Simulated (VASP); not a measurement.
# BaTiO3 (P4mm) in VASP: settings compared

The runs below take BaTiO3 through single point, with revPBE+D4, PBEsol.

Everything below comes from runs of VASP 6.6.1. Logs are shortened: lines on timing, memory, paths and dates and some standing lists are left out, and cuts for length are marked.

### 1 The cell of the first run

The structure is tetragonal, space group P4mm (No. 99). The conventional cell has a = 4.026 Å, b = 4.026 Å, c = 4.045 Å, α = 90.00°, β = 90.00°, γ = 90.00°. Ba (site symmetry 4mm) has 12 O at 2.81 to 2.90 Å and 8 Ti at 3.47 to 3.52 Å within 3.7 Å. Ti (site symmetry 4mm) has 6 O at 1.91 to 2.14 Å within 2.5 Å. Within 3.0 Å of O (site symmetry 2mm) lie 2 Ti at 2.02 Å and 4 Ba at 2.81 to 2.90 Å and 8 O at 2.85 to 2.86 Å. O (site symmetry 4mm) has 2 Ti at 1.91 to 2.14 Å within 2.5 Å.

### 2 Single point, revPBE+D4

INCAR reads:

```
ALGO = Normal
EDIFF = 1E-6
ENCUT = 1340
GGA = RE
GGA_COMPAT = False
ISIF = 2
ISMEAR = -1
IVDW = 13
LASPH = True
LCHARG = False
LREAL = False
LWAVE = False
NBANDS = 28
NELM = 120
PREC = Accurate
SIGMA = 0.05
```

KPOINTS reads:

```
k-points
0
Gamma
  7 7 7
```

POSCAR reads:

```
BaTiO3
1.0
    4.0262895137      0.0000000000      0.0000000000
    0.0000000000      4.0262895137      0.0000000000
    0.0000000000      0.0000000000      4.0446100470
Ba Ti O
1 1 3
Direct
    0.0000000000      0.0000000000      0.0000000000
    0.5000000000      0.5000000000      0.4900000000
    0.0000000000      0.5000000000      0.5170000000
    0.5000000000      0.0000000000      0.5170000000
    0.5000000000      0.5000000000      0.0190000000
```

Potentials or basis: VASP PAW PBE potentials, release 64 (Ba_sv, Ti_sv, O_h).

Started as:

```sh
> cat potpaw_PBE.64/Ba_sv/POTCAR potpaw_PBE.64/Ti_sv/POTCAR potpaw_PBE.64/O_h/POTCAR > POTCAR
> mpirun -np 1 vasp_std > vasp.out
```

OUTCAR:

```text
EDIFF = 1E-6
   ENCUT = 1340
   GGA = RE
   ISIF = 2
   ISMEAR = -1
   IVDW = 13
   LASPH = True
   LREAL = False
   NELM = 120
   PREC = Accurate

 ion  position               nearest neighbor table
   1  0.000  0.000  0.000-   3 2.81   4 2.81   3 2.81   4 2.81   5 2.85   5 2.85   5 2.85   5 2.85
                             4 2.90   3 2.90   4 2.90   3 2.90   2 3.47   2 3.47   2 3.47   2 3.47
   2  0.500  0.500  0.490-   5 1.91   4 2.02   3 2.02   4 2.02   3 2.02   5 2.14   1 3.47   1 3.47
                             1 3.47   1 3.47   1 3.52   1 3.52   1 3.52   1 3.52
   3  0.000  0.500  0.517-   2 2.02   2 2.02   1 2.81   1 2.81   1 2.90   1 2.90
   4  0.500  0.000  0.517-   2 2.02   2 2.02   1 2.81   1 2.81   1 2.90   1 2.90
   5  0.500  0.500  0.019-   2 1.91   2 2.14   1 2.85   1 2.85   1 2.85   1 2.85

  LATTYP: Found a simple tetragonal cell.
 ALAT       =     4.0262895137
 C/A-ratio  =     1.0045502275

  Lattice vectors:

 A1 = (   4.0262895137,   0.0000000000,   0.0000000000)
 A2 = (   0.0000000000,   4.0262895137,   0.0000000000)
 A3 = (   0.0000000000,   0.0000000000,   4.0446100470)

Analysis of symmetry for initial positions (statically):
=====================================================================
 Subroutine PRICEL returns:
 Original cell was already a primitive cell.

 Routine SETGRP: Setting up the symmetry group for a
 simple tetragonal supercell.

 Subroutine GETGRP returns: Found  8 space group operations
 (whereof  8 operations were pure point group operations)
 out of a pool of 16 trial point group operations.

The static configuration has the point symmetry C_4v.

Analysis of symmetry for dynamics (positions and initial velocities):
=====================================================================
 Subroutine PRICEL returns:
 Original cell was already a primitive cell.

 Routine SETGRP: Setting up the symmetry group for a
 simple tetragonal supercell.

 Subroutine GETGRP returns: Found  8 space group operations
 (whereof  8 operations were pure point group operations)
 out of a pool of 16 trial point group operations.

The dynamic configuration has the point symmetry C_4v.

 Subroutine INISYM returns: Found  8 space group operations
 (whereof  8 operations are pure point group operations),
 and found     1 'primitive' translations

----------------------------------------------------------------------------------------

                                     Primitive cell

  volume of cell :      65.5672

  direct lattice vectors                    reciprocal lattice vectors
[... 95 lines left out ...]
   EDIFFG = 0.1E-04   stopping-criterion for IOM
   NSW    =      0    number of steps for IOM
   IBRION =     -1    ionic relax: 0-MD 1-quasi-New 2-CG
   NFREE  =      0    steps in history (QN), initial steepest desc. (CG)
   ISIF   =      2    stress and relaxation
   ISYM   =      2    0-nonsym 1-usesym 2-fastsym
   POTIM  = 0.5000    time-step for ionic-motion
   TEBEG  =    0.0;   TEEND  =   0.0 temperature during run
   PSTRESS=    0.0 pullay stress
   NELECT =      40.0000    total number of electrons
   NUPDOWN=      -1.0000    fix difference up-down
   EMIN   =  10.00;   EMAX   =-10.00  energy-range for DOS
   EFERMI =   0.00;   METHOD = LEGACY
   ISMEAR =    -1;   SIGMA  =   0.05  broadening in eV -4-tet -1-fermi 0-gaus
   EFERMI_NEDOS =   21; number of points for ismear=-14 and -15
   IALGO  =     38    algorithm
   IMIX   =      4    mixing-type and parameters
     AMIX     =   0.40;   BMIX     =  1.00
     AMIX_MAG =   1.60;   BMIX_MAG =  1.00
  volume/ion in A,a.u.               =      13.11        88.49
  Fermi-wavevector in a.u.,A,eV,Ry     =   1.388458  2.623804 26.229507  1.927814
  Thomas-Fermi vector in A             =   2.512582
   LORBIT       =      0    0 simple, 1 ext, 2 COOP (PROOUT), +10 PAW based schemes
   GGA     = RE    functional components
   LHFCALC =     F    Hartree Fock is set to
   AEXX    =    0.0000 exact exchange contribution
   IVDW    =    13    specifies the selected vdW correction
   LEPSILON=     F    determine dielectric tensor
   LRPA    =     F    only Hartree local field effects (RPA)
 non-spin polarized calculation
  energy-cutoff  :     1340.00
  volume of cell :       65.57
 maximum number of plane-waves:      7326
   NGX = 25   NGY = 25   NGZ = 25

 number of electron      39.9999999 magnetization

 Free energy of the ion-electron system (eV)
  ---------------------------------------------------
  ext. energy  EPLUGINS =         0.00000000
  ---------------------------------------------------
  free energy    TOTEN  =       -38.24881615 eV

  energy without entropy =      -38.24881615  energy(sigma->0) =      -38.24881615

 E-fermi :   5.0416     XC(G=0): -10.9867

 val. band max:        4.0582832421   @ k =   0.4286   0.4286   0.4286
 cond. band min:       5.9131891892   @ k =   0.0000   0.0000   0.0000
 fundamental gap:      1.8549059471
 Fermi energy:         5.0415575549

 k-point     1 :       0.0000    0.0000    0.0000
  band No.  band energies     occupation
      1     -52.6450      2.00000
      2     -28.8192      2.00000
      3     -28.7916      2.00000
      4     -28.7916      2.00000
      5     -20.7932      2.00000
      6     -12.7899      2.00000
[... 733 lines left out ...]
     27      12.4372      0.00000
     28      12.9189      0.00000

 [... further k-points ...]

------------------------ aborting loop because EDIFF is reached ----------------------------------------

  DFT-D4 for vdW energy calculation

  Edisp (eV):   -1.84871

  FORCE on cell =-STRESS in cart. coord.  units (eV):
  Direction    XX          YY          ZZ          XY          YZ          ZX
  --------------------------------------------------------------------------------------
  -------------------------------------------------------------------------------------
  Total      -0.71342    -0.71342    -0.38085     0.00000     0.00000     0.00000
  in kB     -17.43278   -17.43278    -9.30635     0.00000     0.00000     0.00000
  external pressure =      -14.72 kB  Pullay stress =        0.00 kB

 VOLUME and BASIS-vectors are now :
 -----------------------------------------------------------------------------
  energy-cutoff  :     1340.00
  volume of cell :       65.57
      direct lattice vectors                 reciprocal lattice vectors
     4.026289514  0.000000000  0.000000000     0.248367634  0.000000000  0.000000000
     0.000000000  4.026289514  0.000000000     0.000000000  0.248367634  0.000000000
     0.000000000  0.000000000  4.044610047     0.000000000  0.000000000  0.247242624

 POSITION                                       TOTAL-FORCE (eV/Angst)
 -----------------------------------------------------------------------------------
      0.00000      0.00000      0.00000         0.000000      0.000000      0.046290
      2.01314      2.01314      1.98186        -0.000000     -0.000000     -0.254548
      0.00000      2.01314      2.09106        -0.000000      0.000000     -0.119651
      2.01314      0.00000      2.09106        -0.000000      0.000000     -0.119651
      2.01314      2.01314      0.07685        -0.000000     -0.000000      0.447559
 -----------------------------------------------------------------------------------
    total drift:                                0.000000      0.000000     -0.000175

  FREE ENERGIE OF THE ION-ELECTRON SYSTEM (eV)
  ---------------------------------------------------
  free  energy   TOTEN  =       -40.0975287345 eV

  energy  without entropy=      -40.0975287336  energy(sigma->0) =      -40.09752873
```

OSZICAR:

```text
N       E                     dE             d eps       ncg     rms          rms(c)
DAV:   1     0.676791688254E+03    0.67679E+03   -0.35717E+04  2240   0.311E+03
DAV:   2     0.785175982505E+02   -0.59827E+03   -0.57219E+03  2344   0.648E+02
DAV:   3    -0.404807085073E+02   -0.11900E+03   -0.11180E+03  3356   0.214E+02
DAV:   4    -0.487927618471E+02   -0.83121E+01   -0.82746E+01  2892   0.548E+01
DAV:   5    -0.491560700534E+02   -0.36331E+00   -0.36301E+00  3552   0.109E+01    0.228E+01
DAV:   6    -0.383198574283E+02    0.10836E+02   -0.55986E+01  3352   0.654E+01    0.989E+00
DAV:   7    -0.384009720001E+02   -0.81115E-01   -0.11031E+01  3124   0.234E+01    0.660E+00
DAV:   8    -0.382477166765E+02    0.15326E+00   -0.66744E-01  2704   0.674E+00    0.385E+00
DAV:   9    -0.382784796574E+02   -0.30763E-01   -0.49039E-01  3260   0.663E+00    0.175E+00
DAV:  10    -0.382555034822E+02    0.22976E-01   -0.19717E-01  2804   0.430E+00    0.722E-01
DAV:  11    -0.382493307359E+02    0.61727E-02   -0.20414E-02  2884   0.102E+00    0.326E-01
DAV:  12    -0.382487029270E+02    0.62781E-03   -0.46067E-03  2832   0.588E-01    0.646E-02
DAV:  13    -0.382487558409E+02   -0.52914E-04   -0.56406E-04  2876   0.238E-01    0.296E-02
DAV:  14    -0.382488153114E+02   -0.59471E-04   -0.20713E-04  3336   0.122E-01    0.339E-02
DAV:  15    -0.382488169480E+02   -0.16366E-05   -0.14854E-04  2936   0.123E-01    0.224E-02
DAV:  16    -0.382488167698E+02    0.17817E-06   -0.41431E-05  2540   0.612E-02    0.828E-03
DAV:  17    -0.382488161531E+02    0.61675E-06   -0.42679E-06  2832   0.156E-02
   1 F= -.40097529E+02 E0= -.40097529E+02  d E =-.872323E-09
```

Wall time 3.9 min (1 thread of Intel Xeon Platinum 8259CL at 2.50GHz (Skylake/Cascade Lake), shared host); peak memory 0.54 GiB.

What came out:

```
Free energy                : -40.0975 eV
Pressure                   : -1.5 GPa
Largest force              : 0.448 eV/Å
Band gap on the k mesh     : 1.85 eV (least direct gap 2.06 eV)
Dispersion energy per atom : -0.370 eV
```

Forces on the atoms (eV/Å):
```
Ba   0.000  0.000  0.046
Ti   0.000  0.000 -0.255
O    0.000  0.000 -0.120
O    0.000  0.000 -0.120
O    0.000  0.000  0.448
```

Stress tensor (GPa, compression positive):
```
-1.74  0.00  0.00
 0.00 -1.74  0.00
 0.00  0.00 -0.93
```

Levels at points of the mesh, in eV from the valence-band top:
```tsv
k point	band 17	band 18	band 19	band 20	band 21	band 22	band 23	band 24
(0.00, 0.00, 0.00)	-1.00	-0.23	-0.21	-0.21	1.85	2.06	2.06	3.91
```

Caveat: the PAW data sets were made with another functional, which shifts forces and pressure a little; spin-orbit coupling is left out, which moves the levels of the heavy elements. A k mesh can miss the band edges.

(Continued in part 2 of 2.)
